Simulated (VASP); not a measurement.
# TiC (d.b) (Fm-3m) in VASP: single point with PBE+D3(BJ)

Aim: the single point of TiC (d.b) with PBE+D3(BJ).

All numbers are computed with VASP 6.6.1; they aren't measurements. Logs are shortened: lines on timing, memory, paths and dates and some standing lists are left out, and cuts for length are marked.

### Step 1. The cell of the first run

Symmetry: Fm-3m, No. 225, cubic system. Conventional cell: a = 4.291 Å, b = 4.291 Å, c = 4.291 Å, α = 90.00°, β = 90.00°, γ = 90.00°. Within 2.8 Å of Ti (site symmetry m-3m) lie 6 C at 2.15 Å. Within 2.8 Å of C (site symmetry m-3m) lie 6 Ti at 2.15 Å.

### Step 2. Single point, PBE+D3(BJ)

INCAR

```
ALGO = Normal
EDIFF = 1E-6
ENCUT = 600
GGA = PE
GGA_COMPAT = False
ISIF = 2
ISMEAR = 0
IVDW = 12
LASPH = True
LCHARG = False
LREAL = False
LWAVE = False
NBANDS = 15
NELM = 120
PREC = Accurate
SIGMA = 0.1
```

KPOINTS

```
k-points
0
Gamma
  16 16 16
```

POSCAR

```
TiC
1.0
    0.0000000000      2.1453566483      2.1453566483
    2.1453566483      0.0000000000      2.1453566483
    2.1453566483      2.1453566483      0.0000000000
Ti C
1 1
Direct
    0.0000000000      0.0000000000      0.0000000000
    0.5000000000      0.5000000000      0.5000000000
```

Potentials or basis: VASP PAW PBE potentials, release 64 (Ti_sv, C).

On the command line:

```sh
$ cat potpaw_PBE.64/Ti_sv/POTCAR potpaw_PBE.64/C/POTCAR > POTCAR
$ mpirun -np 1 vasp_std > vasp.out
```

OUTCAR:

```text
EDIFF = 1E-6
   ENCUT = 600
   GGA = PE
   ISIF = 2
   ISMEAR = 0
   IVDW = 12
   LASPH = True
   LREAL = False
   NELM = 120
   PREC = Accurate
 IVDW          = 12

 ion  position               nearest neighbor table
   1  0.000  0.000  0.000-   2 2.15   2 2.15   2 2.15   2 2.15   2 2.15   2 2.15
   2  0.500  0.500  0.500-   1 2.15   1 2.15   1 2.15   1 2.15   1 2.15   1 2.15

  LATTYP: Found a face centered cubic cell.
 ALAT       =     4.2907132966

  Lattice vectors:

 A1 = (   0.0000000000,   2.1453566483,   2.1453566483)
 A2 = (   2.1453566483,   0.0000000000,   2.1453566483)
 A3 = (   2.1453566483,   2.1453566483,   0.0000000000)

Analysis of symmetry for initial positions (statically):
=====================================================================
 Subroutine PRICEL returns:
 Original cell was already a primitive cell.

 Routine SETGRP: Setting up the symmetry group for a
 face centered cubic supercell.

 Subroutine GETGRP returns: Found 48 space group operations
 (whereof 48 operations were pure point group operations)
 out of a pool of 48 trial point group operations.

The static configuration has the point symmetry O_h .

Analysis of symmetry for dynamics (positions and initial velocities):
=====================================================================
 Subroutine PRICEL returns:
 Original cell was already a primitive cell.

 Routine SETGRP: Setting up the symmetry group for a
 face centered cubic supercell.

 Subroutine GETGRP returns: Found 48 space group operations
 (whereof 48 operations were pure point group operations)
 out of a pool of 48 trial point group operations.

The dynamic configuration has the point symmetry O_h .

 Subroutine INISYM returns: Found 48 space group operations
 (whereof 48 operations are pure point group operations),
 and found     1 'primitive' translations

----------------------------------------------------------------------------------------

                                     Primitive cell

  volume of cell :      19.7482

  direct lattice vectors                    reciprocal lattice vectors
     0.000000000  2.145356648  2.145356648    -0.233061482  0.233061482  0.233061482
     2.145356648  0.000000000  2.145356648     0.233061482 -0.233061482  0.233061482
     2.145356648  2.145356648  0.000000000     0.233061482  0.233061482 -0.233061482

  length of vectors
     3.033992468  3.033992468  3.033992468     0.403674328  0.403674328  0.403674328

  position of ions in fractional coordinates (direct lattice)
     0.000000000  0.000000000  0.000000000
     0.500000000  0.500000000  0.500000000

  ion indices of the primitive-cell ions
   primitive index   ion index
                 1           1
                 2           2

----------------------------------------------------------------------------------------

 KPOINTS: k-points

Automatic generation of k-mesh.
 Grid dimensions read from file:
 generate k-points for:   16   16   16

 Generating k-lattice:

  Cartesian coordinates                     Fractional coordinates (reciprocal lattice)
    -0.014566343  0.014566343  0.014566343     0.062500000  0.000000000  0.000000000
     0.014566343 -0.014566343  0.014566343     0.000000000  0.062500000  0.000000000
     0.014566343  0.014566343 -0.014566343     0.000000000  0.000000000  0.062500000

  Length of vectors
     0.025229646  0.025229646  0.025229646

  Shift w.r.t. Gamma in fractional coordinates (k-lattice)
     0.000000000  0.000000000  0.000000000

 Subroutine IBZKPT returns following result:
 ===========================================

 Found    145 irreducible k-points:

 Following reciprocal coordinates:
            Coordinates               Weight
  0.000000  0.000000  0.000000      1.000000
  0.062500  0.000000  0.000000      8.000000
  0.125000  0.000000  0.000000      8.000000
  0.187500  0.000000  0.000000      8.000000
  0.250000  0.000000  0.000000      8.000000
  0.312500  0.000000  0.000000      8.000000
[... 16 lines left out ...]
 -0.125000  0.062500  0.000000     24.000000
 -0.062500  0.062500  0.000000     12.000000
 [... further k-points ...]
   k-points           NKPTS =    145   k-points in BZ     NKDIM =    145   number of bands    NBANDS=     15
   number of dos      NEDOS =    301   number of ions     NIONS =      2
   total plane-waves  NPLWV =  13824
   dimension x,y,z NGX =    24 NGY =   24 NGZ =   24
   dimension x,y,z NGXF=    48 NGYF=   48 NGZF=   48
   ions per type =               1   1
   NGX,Y,Z   is equivalent  to a cutoff of  13.15, 13.15, 13.15 a.u.
   NGXF,Y,Z  is equivalent  to a cutoff of  26.30, 26.30, 26.30 a.u.
 SYSTEM =  unknown system
   PREC   = accura    normal or accurate (medium, high low for compatibility)
   ISTART =      0    job   : 0-new  1-cont  2-samecut
   ICHARG =      2    charge: 1-file 2-atom 10-const
   ISPIN  =      1    spin polarized calculation?
   LNONCOLLINEAR =      F non collinear calculations
   LSORBIT =      F    spin-orbit coupling
   LASPH  =      T    aspherical Exc in radial PAW
   ENCUT  =  600.0 eV  44.10 Ry    6.64 a.u.   6.06  6.06  6.06*2*pi/ulx,y,z
   NELM   =    120;   NELMIN=  2; NELMDL= -5     # of ELM steps
   EDIFF  = 0.1E-05   stopping-criterion for ELM
   LREAL  =      F    real-space projection
   EDIFFG = 0.1E-04   stopping-criterion for IOM
   NSW    =      0    number of steps for IOM
   IBRION =     -1    ionic relax: 0-MD 1-quasi-New 2-CG
   NFREE  =      0    steps in history (QN), initial steepest desc. (CG)
   ISIF   =      2    stress and relaxation
   ISYM   =      2    0-nonsym 1-usesym 2-fastsym
   POTIM  = 0.5000    time-step for ionic-motion
   TEBEG  =    0.0;   TEEND  =   0.0 temperature during run
   PSTRESS=    0.0 pullay stress
   NELECT =      16.0000    total number of electrons
   NUPDOWN=      -1.0000    fix difference up-down
   EMIN   =  10.00;   EMAX   =-10.00  energy-range for DOS
   EFERMI =   0.00;   METHOD = LEGACY
   ISMEAR =     0;   SIGMA  =   0.10  broadening in eV -4-tet -1-fermi 0-gaus
   EFERMI_NEDOS =   21; number of points for ismear=-14 and -15
   IALGO  =     38    algorithm
   IMIX   =      4    mixing-type and parameters
     AMIX     =   0.40;   BMIX     =  1.00
     AMIX_MAG =   1.60;   BMIX_MAG =  1.00
  volume/ion in A,a.u.               =       9.87        66.63
  Fermi-wavevector in a.u.,A,eV,Ry     =   1.526178  2.884059 31.690972  2.329221
  Thomas-Fermi vector in A             =   2.634247
   LORBIT       =      0    0 simple, 1 ext, 2 COOP (PROOUT), +10 PAW based schemes
   GGA     = PE    functional components
   LHFCALC =     F    Hartree Fock is set to
   AEXX    =    0.0000 exact exchange contribution
   IVDW    =    12    specifies the selected vdW correction
   LEPSILON=     F    determine dielectric tensor
   LRPA    =     F    only Hartree local field effects (RPA)
 non-spin polarized calculation
 Gauss-broadening in eV      SIGMA  =   0.10
  energy-cutoff  :      600.00
  volume of cell :       19.75
 maximum number of plane-waves:       684
   NGX = 13   NGY = 13   NGZ = 13

 number of electron      16.0000003 magnetization

 Free energy of the ion-electron system (eV)
  ---------------------------------------------------
  ext. energy  EPLUGINS =         0.00000000
  ---------------------------------------------------
  free energy    TOTEN  =       -18.69497887 eV

  energy without entropy =      -18.69300518  energy(sigma->0) =      -18.69399203

 E-fermi :   9.7428     XC(G=0): -12.8452

 val. band max:        9.7385701993   @ k =   0.1250   0.1250   0.0000
 cond. band min:       9.7469378571   @ k =   0.1250   0.0625   0.0000
 fundamental gap:      0.0083676578
 Fermi energy:         9.7427877440

 k-point     1 :       0.0000    0.0000    0.0000
  band No.  band energies     occupation
      1     -46.7576      2.00000
      2     -22.7665      2.00000
      3     -22.7665      2.00000
      4     -22.7665      2.00000
      5      -2.7807      2.00000
      6      10.4526      0.00000
      7      10.4526      0.00000
      8      10.4526      0.00000
      9      11.4617      0.00000
     10      11.4617      0.00000
     11      11.4617      0.00000
     12      11.5228      0.00000
     13      11.5228      0.00000
     14      20.6526      0.00000
     15      23.8945      0.00000

 k-point     2 :       0.0625    0.0000    0.0000
  band No.  band energies     occupation
      1     -46.7545      2.00000
      2     -22.7884      2.00000
      3     -22.7686      2.00000
      4     -22.7686      2.00000
      5      -2.6891      2.00000
      6       9.9952      0.00036
      7      10.2395      0.00000
      8      10.2395      0.00000
      9      10.8018      0.00000
     10      10.8018      0.00000
     11      11.7142      0.00000
     12      12.5304      0.00000
     13      12.5304      0.00000
     14      20.8109      0.00000
     15      23.9446      0.00000

 k-point     3 :       0.1250    0.0000    0.0000
  band No.  band energies     occupation
      1     -46.7456      2.00000
      2     -22.8502      2.00000
      3     -22.7743      2.00000
      4     -22.7743      2.00000
      5      -2.4199      2.00000
      6       9.0986      2.00000
      7       9.4495      1.99997
      8       9.4495      1.99997
      9      10.8861      0.00000
     10      10.8861      0.00000
     11      12.0618      0.00000
     12      13.6272      0.00000
     13      13.6272      0.00000
     14      21.1913      0.00000
     15      24.0046      0.00000
[... 343 lines left out ...]
 k-point    23 :      -0.1250    0.0625    0.0000
  band No.  band energies     occupation
      1     -46.7390      2.00000
      2     -22.8860      2.00000
      3     -22.7946      2.00000
      4     -22.7713      2.00000
      5      -2.2195      2.00000
      6       8.6012      2.00000
      7       8.9225      2.00000
      8       9.1375      2.00000
      9      10.7722      0.00000
     10      11.3451      0.00000
     11      12.3802      0.00000
     12      13.4788      0.00000
     13      14.6257      0.00000
     14      21.4458      0.00000
     15      24.0094      0.00000

 k-point    24 :      -0.0625    0.0625    0.0000
  band No.  band energies     occupation
      1     -46.7494      2.00000
      2     -22.8185      2.00000
      3     -22.7809      2.00000
      4     -22.7677      2.00000
      5      -2.5392      2.00000
      6       9.5214      1.99826
      7       9.7104      1.35267
      8       9.7112      1.34540
      9      10.5677      0.00000
     10      11.1698      0.00000
     11      12.0720      0.00000
     12      12.6653      0.00000
     13      13.5476      0.00000
     14      21.0535      0.00000
     15      23.9998      0.00000

 [... further k-points ...]

------------------------ aborting loop because EDIFF is reached ----------------------------------------

 Edisp (eV)   -0.91745

 E8    (eV) :    -0.3942

  FORCE on cell =-STRESS in cart. coord.  units (eV):
  Direction    XX          YY          ZZ          XY          YZ          ZX
  --------------------------------------------------------------------------------------
  -------------------------------------------------------------------------------------
  Total       0.02202     0.02202     0.02202     0.00000    -0.00000     0.00000
  in kB       1.78624     1.78624     1.78624     0.00000    -0.00000     0.00000
  external pressure =        1.79 kB  Pullay stress =        0.00 kB

 VOLUME and BASIS-vectors are now :
 -----------------------------------------------------------------------------
  energy-cutoff  :      600.00
  volume of cell :       19.75
      direct lattice vectors                 reciprocal lattice vectors
     0.000000000  2.145356648  2.145356648    -0.233061482  0.233061482  0.233061482
     2.145356648  0.000000000  2.145356648     0.233061482 -0.233061482  0.233061482
     2.145356648  2.145356648  0.000000000     0.233061482  0.233061482 -0.233061482

 POSITION                                       TOTAL-FORCE (eV/Angst)
 -----------------------------------------------------------------------------------
      0.00000      0.00000      0.00000         0.000000      0.000000     -0.000000
      2.14536      2.14536      2.14536         0.000000      0.000000      0.000000
 -----------------------------------------------------------------------------------
    total drift:                                0.000000     -0.000000     -0.000000

  FREE ENERGIE OF THE ION-ELECTRON SYSTEM (eV)
  ---------------------------------------------------
  free  energy   TOTEN  =       -19.6124330522 eV

  energy  without entropy=      -19.6104593611  energy(sigma->0) =      -19.61144621
```

Run time: 34 s. Hardware: 1 thread of Intel Xeon 6975P-C, shared host; peak memory 0.19 GiB.

What came out:

- Free energy: -19.6124 eV
- Pressure: 0.2 GPa
- Band gap on the k mesh: zero (band 8 reaches 10.45 eV, above the bottom of band 9 at 9.34 eV)
- Dispersion energy per atom: -0.459 eV

Caveat: pairwise dispersion overbinds metals, which lowers pressure and volume.
